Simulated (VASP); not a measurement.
# SiGe in VASP: further runs

Runs on SiGe. Level: PBE+D3(BJ). Tasks: single point.

Everything below comes from runs of VASP 6.6.1. Logs are shortened: lines on timing, memory, paths and dates and some standing lists are left out, and cuts for length are marked.

### Step 1. The cell of the first run

The cell holds a slab with vacuum, 2 atoms: a = 3.926 Å, b = 3.926 Å, c = 28.000 Å, α = 90.00°, β = 90.00°, γ = 120.00°.

### Step 2. Single point, PBE+D3(BJ)

Input file INCAR:

```
PREC = Accurate
ENCUT = 410
EDIFF = 1E-6
ISMEAR = 0
SIGMA = 0.1
LREAL = False
LASPH = True
NELM = 120
ALGO = Normal
ISIF = 2
LWAVE = False
LCHARG = True
LDIPOL = True
IDIPOL = 3
DIPOL = 0.5 0.5 0.500
GGA = PE
IVDW = 12
LELF = True
LVHAR = True
LVACPOTAV = True
NBANDS = 16
GGA_COMPAT = False
NELMDL = -8
```

Input file KPOINTS:

```
Automatic mesh
0
Gamma
  12 12 1
```

Input file POSCAR:

```
SiGe
1.0
    3.9260000000      0.0000000000      0.0000000000
   -1.9630000000      3.4000157353      0.0000000000
    0.0000000000      0.0000000000     28.0000000000
Si Ge
1 1
Direct
    0.3333333333      0.6666666667      0.5101964286
    0.6666666667      0.3333333333      0.4898035714
```

Potentials or basis: VASP PAW PBE potentials, release 64 (Si, Ge_d).

On the command line:

```
$ cat potpaw_PBE.64/Si/POTCAR potpaw_PBE.64/Ge_d/POTCAR > POTCAR
$ mpirun -np 1 vasp_std > vasp.out
```

OUTCAR:

```text
PREC = Accurate
   ENCUT = 410
   EDIFF = 1E-6
   ISMEAR = 0
   LREAL = False
   LASPH = True
   NELM = 120
   ISIF = 2
   GGA = PE
   IVDW = 12
   NELMDL = -8
 IVDW          = 12

 ion  position               nearest neighbor table
   1  0.333  0.667  0.510-   2 2.34   2 2.34   2 2.34
   2  0.667  0.333  0.490-   1 2.34   1 2.34   1 2.34

  LATTYP: Found a hexagonal cell.
 ALAT       =     3.9260000000
 C/A-ratio  =     7.1319409068

  Lattice vectors:

 A1 = (   3.9260000000,   0.0000000000,   0.0000000000)
 A2 = (  -1.9630000000,   3.4000157353,   0.0000000000)
 A3 = (   0.0000000000,   0.0000000000,  28.0000000000)

Analysis of symmetry for initial positions (statically):
=====================================================================
 Subroutine PRICEL returns:
 Original cell was already a primitive cell.

 Routine SETGRP: Setting up the symmetry group for a
 hexagonal supercell.

 Subroutine GETGRP returns: Found  6 space group operations
 (whereof  6 operations were pure point group operations)
 out of a pool of 24 trial point group operations.

The static configuration has the point symmetry C_3v.

Analysis of symmetry for dynamics (positions and initial velocities):
=====================================================================
 Subroutine PRICEL returns:
 Original cell was already a primitive cell.

 Routine SETGRP: Setting up the symmetry group for a
 hexagonal supercell.

 Subroutine GETGRP returns: Found  6 space group operations
 (whereof  6 operations were pure point group operations)
 out of a pool of 24 trial point group operations.

The dynamic configuration has the point symmetry C_3v.

 Subroutine INISYM returns: Found  6 space group operations
 (whereof  6 operations are pure point group operations),
 and found     1 'primitive' translations

----------------------------------------------------------------------------------------

                                     Primitive cell

  volume of cell :     373.7569

  direct lattice vectors                    reciprocal lattice vectors
     3.926000000  0.000000000  0.000000000     0.254712175  0.147058143  0.000000000
    -1.963000000  3.400015735  0.000000000     0.000000000  0.294116286  0.000000000
     0.000000000  0.000000000 28.000000000     0.000000000  0.000000000  0.035714286

  length of vectors
     3.926000000  3.926000000 28.000000000     0.294116286  0.294116286  0.035714286

  position of ions in fractional coordinates (direct lattice)
     0.333333333  0.666666667  0.510196429
[... 78 lines left out ...]
   ISIF   =      2    stress and relaxation
   ISYM   =      2    0-nonsym 1-usesym 2-fastsym
   POTIM  = 0.5000    time-step for ionic-motion
   TEBEG  =    0.0;   TEEND  =   0.0 temperature during run
   PSTRESS=    0.0 pullay stress
   NELECT =      18.0000    total number of electrons
   NUPDOWN=      -1.0000    fix difference up-down
   EMIN   =  10.00;   EMAX   =-10.00  energy-range for DOS
   EFERMI =   0.00;   METHOD = LEGACY
   ISMEAR =     0;   SIGMA  =   0.10  broadening in eV -4-tet -1-fermi 0-gaus
   EFERMI_NEDOS =   21; number of points for ismear=-14 and -15
   IALGO  =     38    algorithm
   IMIX   =      4    mixing-type and parameters
     AMIX     =   0.40;   BMIX     =  1.00
     AMIX_MAG =   1.60;   BMIX_MAG =  1.00
  volume/ion in A,a.u.               =     186.88      1261.12
  Fermi-wavevector in a.u.,A,eV,Ry     =   0.595620  1.125559  4.826846  0.354763
  Thomas-Fermi vector in A             =   1.645654
   LORBIT       =      0    0 simple, 1 ext, 2 COOP (PROOUT), +10 PAW based schemes
   GGA     = PE    functional components
   LHFCALC =     F    Hartree Fock is set to
   AEXX    =    0.0000 exact exchange contribution
   IVDW    =    12    specifies the selected vdW correction
   LEPSILON=     F    determine dielectric tensor
   LRPA    =     F    only Hartree local field effects (RPA)
 non-spin polarized calculation
 Gauss-broadening in eV      SIGMA  =   0.10
  energy-cutoff  :      410.00
  volume of cell :      373.76
 maximum number of plane-waves:      7125
 NGX is ok and might be reduce to    28
   NGX = 13   NGY = 13   NGZ = 93

 dipolmoment           0.000000      0.000000     -0.000003 electrons x Angstroem

 number of electron      17.9999984 magnetization

 dipolmoment           0.000000      0.000000      0.007391 electrons x Angstroem

 Free energy of the ion-electron system (eV)
  ---------------------------------------------------
  ext. energy  EPLUGINS =         0.00000000
  ---------------------------------------------------
  free energy    TOTEN  =        -8.76774245 eV

  energy without entropy =       -8.76617598  energy(sigma->0) =       -8.76695921

 E-fermi :  -3.4016     XC(G=0):  -1.6106

 val. band max:       -3.4037332149   @ k =   0.3333   0.3333   0.0000
 cond. band min:      -3.3994557804   @ k =   0.3333   0.3333   0.0000
 fundamental gap:      0.0042774345
 Fermi energy:        -3.4015944977

 k-point     1 :       0.0000    0.0000    0.0000
  band No.  band energies     occupation
      1     -27.8280      2.00000
      2     -27.7962      2.00000
      3     -27.7962      2.00000
      4     -27.7543      2.00000
      5     -27.7543      2.00000
      6     -14.7223      2.00000
[... 338 lines left out ...]
      3     -27.7974      2.00000
      4     -27.7517      2.00000
      5     -27.7479      2.00000
      6     -11.9404      2.00000
[... 8 lines left out ...]
     15       3.5685      0.00000
     16       3.7439      0.00000

------------------------ aborting loop because EDIFF is reached ----------------------------------------

 Edisp (eV)   -0.34371

 E8    (eV) :    -0.1585

  FORCE on cell =-STRESS in cart. coord.  units (eV):
  Direction    XX          YY          ZZ          XY          YZ          ZX
  --------------------------------------------------------------------------------------
  -------------------------------------------------------------------------------------
  Total      -0.13288    -0.13288    -0.03821    -0.00000    -0.00000     0.00000
  in kB      -0.56962    -0.56962    -0.16381    -0.00000    -0.00000     0.00000
  external pressure =       -0.43 kB  Pullay stress =        0.00 kB

 VOLUME and BASIS-vectors are now :
 -----------------------------------------------------------------------------
  energy-cutoff  :      410.00
  volume of cell :      373.76
      direct lattice vectors                 reciprocal lattice vectors
     3.926000000  0.000000000  0.000000000     0.254712175  0.147058143  0.000000000
    -1.963000000  3.400015735  0.000000000     0.000000000  0.294116286  0.000000000
     0.000000000  0.000000000 28.000000000     0.000000000  0.000000000  0.035714286

 POSITION                                       TOTAL-FORCE (eV/Angst)
 -----------------------------------------------------------------------------------
     -0.00000      2.26668     14.28550         0.000000     -0.000000      0.032204
      1.96300      1.13334     13.71450        -0.000000      0.000000     -0.032204
 -----------------------------------------------------------------------------------
    total drift:                               -0.000000      0.000000      0.000551

  FREE ENERGIE OF THE ION-ELECTRON SYSTEM (eV)
  ---------------------------------------------------
  free  energy   TOTEN  =        -9.1114507725 eV

  energy  without entropy=       -9.1098842959  energy(sigma->0) =       -9.11066753

 vacuum level on the upper side and lower side of the slab         1.179         1.079
```

OSZICAR:

```text
N       E                     dE             d eps       ncg     rms          rms(c)
DAV:   1     0.751344086090E+02    0.75134E+02   -0.72709E+03   760   0.764E+02
DAV:   2    -0.179367563085E+01   -0.76928E+02   -0.74006E+02   712   0.178E+02
DAV:   3    -0.866208718713E+01   -0.68684E+01   -0.68453E+01   816   0.651E+01
[... 17 lines left out ...]
DAV:  21    -0.876772361503E+01   -0.36718E-04   -0.23272E-06   608   0.330E-03    0.441E-04
DAV:  22    -0.876773200840E+01   -0.83934E-05   -0.14493E-07   608   0.127E-03    0.247E-04
DAV:  23    -0.876774025817E+01   -0.82498E-05   -0.34939E-07   568   0.128E-03    0.162E-04
DAV:  24    -0.876774176090E+01   -0.15027E-05   -0.14794E-08   640   0.565E-04    0.621E-05
DAV:  25    -0.876774245286E+01   -0.69196E-06   -0.59904E-09   592   0.419E-04
   1 F= -.91114508E+01 E0= -.91106675E+01  d E =-.156648E-02
```

stdout:

```text
POSCAR found type information on POSCAR SiGe
 POSCAR found :  2 types and       2 ions
 scaLAPACK will be used
 LDA part: xc-table for (Slater+PW92), standard interpolation
 POSCAR, INCAR and KPOINTS ok, starting setup
 FFT: planning ... GRIDC
 FFT: planning ... GRID_SOFT
 FFT: planning ... GRID
 WAVECAR not read
 entering main loop
 -----------------------------------------------------------------------------
|                                                                             |
|           W    W    AA    RRRRR   N    N  II  N    N   GGGG   !!!           |
|           W    W   A  A   R    R  NN   N  II  NN   N  G    G  !!!           |
|           W    W  A    A  R    R  N N  N  II  N N  N  G       !!!           |
|           W WW W  AAAAAA  RRRRR   N  N N  II  N  N N  G  GGG   !            |
|           WW  WW  A    A  R   R   N   NN  II  N   NN  G    G                |
|           W    W  A    A  R    R  N    N  II  N    N   GGGG   !!!           |
|                                                                             |
|     Did not find any points to average over, which means that no vacuum     |
|     field-free region was found. Please increase the size of  your cell     |
|     in the dimension of the dipole correction to obtain accurate            |
|     workfunction values.                                                    |
|                                                                             |
 -----------------------------------------------------------------------------
```

It took 2.2 min on 1 thread of Intel Xeon 8481C, shared host; peak memory 0.42 GiB.

Results:

* Free energy: -9.1115 eV
* Largest force: 0.032 eV/Å
* Band gap on the k mesh: zero (filled and empty bands touch)
* Dispersion energy per atom: -0.172 eV

Forces on the atoms (eV/Å):
```
Si   0.000  0.000  0.032
Ge   0.000  0.000 -0.032
```

### Step 3. Single point, PBE+D3(BJ)

This run uses another cell than the first one.

Input file INCAR:

```
  PREC = Accurate
  ENCUT = 410
  EDIFF = 1E-6
  ISMEAR = 0
  SIGMA = 0.1
  LREAL = F
  LASPH = T
  NELM = 120
  ALGO = Normal
  ISIF = 2
  LWAVE = F
  LCHARG = F
  LDIPOL = T
  IDIPOL = 3
  DIPOL = 0.5 0.5 0.500
  GGA = PE
  IVDW = 12
  NBANDS = 16
  GGA_COMPAT = F
  NELMDL = -8
```

KPOINTS is that of step 2.

Input file POSCAR:

```
SiGe
1.0
    3.9770000000      0.0000000000      0.0000000000
   -1.9885000000      3.4441830309      0.0000000000
    0.0000000000      0.0000000000     28.0000000000
Si Ge
1 1
Direct
    0.3333333333      0.6666666667      0.5153035714
    0.6666666667      0.3333333333      0.4846964286
```

Potentials or basis: VASP PAW PBE potentials, release 64 (Si, Ge_d).

On the command line:

```
$ cat potpaw_PBE.64/Si/POTCAR potpaw_PBE.64/Ge_d/POTCAR > POTCAR
$ mpirun -np 1 vasp_std > vasp.out
```

Run time: 2.7 min. Hardware: 1 thread of Intel Xeon 8481C, shared host; peak memory 0.42 GiB.

The run converged. Its results:

| Quantity | Value |
| --- | --- |
| Free energy | -8.9400 eV |
| Largest force | 1.147 eV/Å |
| Band gap on the k mesh | zero (bands 9 and 10 overlap by 0.01 eV) |
| Dispersion energy per atom | -0.167 eV |

Forces in eV/Å, atoms in the order of the input:
```
Si   0.000  0.000 -1.147
Ge   0.000  0.000  1.147
```

Levels at points of the mesh, in eV from the Fermi level:
```
           k point  band 7  band 8  band 9  band 10  band 11  band 12
(0.00, 0.00, 0.00)   -3.44   -0.02   -0.02     1.72     1.92     3.90
(0.50, 0.00, 0.00)   -6.53   -1.48   -1.14     0.54     2.07     5.08
```

The gap in the log of VASP goes by the Fermi energy; the results here count the filled bands.